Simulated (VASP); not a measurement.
A run of VASP 6.6.1 is set up as follows.

File INCAR:

```
PREC = Accurate
ENCUT = 600
EDIFF = 1E-6
ISMEAR = 0
SIGMA = 0.1
LREAL = F
LASPH = T
NELM = 120
ALGO = Normal
ISIF = 2
LWAVE = F
LCHARG = F
GGA = PE
NBANDS = 40
GGA_COMPAT = F
```

Contents of KPOINTS:

```
Automatic mesh
0
Gamma
  4 4 4
```

Contents of POSCAR:

```
Si3Sn3Os
1.0
    5.3286177000      0.0000000000      0.0000000000
    0.0000000000      5.3286177000      0.0000000000
    0.0000000000      0.0000000000      5.3286177000
Si Sn Os
3 3 1
Direct
    0.5000000000      0.5000000000      0.0000000000
    0.0000000000      0.5000000000      0.5000000000
    0.5000000000      0.0000000000      0.5000000000
    0.5000000000      0.0000000000      0.0000000000
    0.0000000000      0.5000000000      0.0000000000
    0.0000000000      0.0000000000      0.5000000000
    0.5000000000      0.5000000000      0.5000000000
```

Potentials or basis: VASP PAW PBE potentials, release 64 (Si, Sn_d, Os).

The run is started by

```console
$ cat potpaw_PBE.64/Si/POTCAR potpaw_PBE.64/Sn_d/POTCAR potpaw_PBE.64/Os/POTCAR > POTCAR
$ mpirun -np 1 vasp_std > vasp.out
```

What does it give for the pressure?

0.7 GPa.

Estimate the band gap on the k mesh.

zero (bands 31 and 32 overlap by 1.30 eV).

Caveat: spin-orbit coupling is left out, which moves the levels of the heavy elements.

Timing: the PBE single point behind this (7 atoms in its input) took 1.9 min on one MPI rank of Intel Xeon 8481C. The host was shared, so the time is rough.
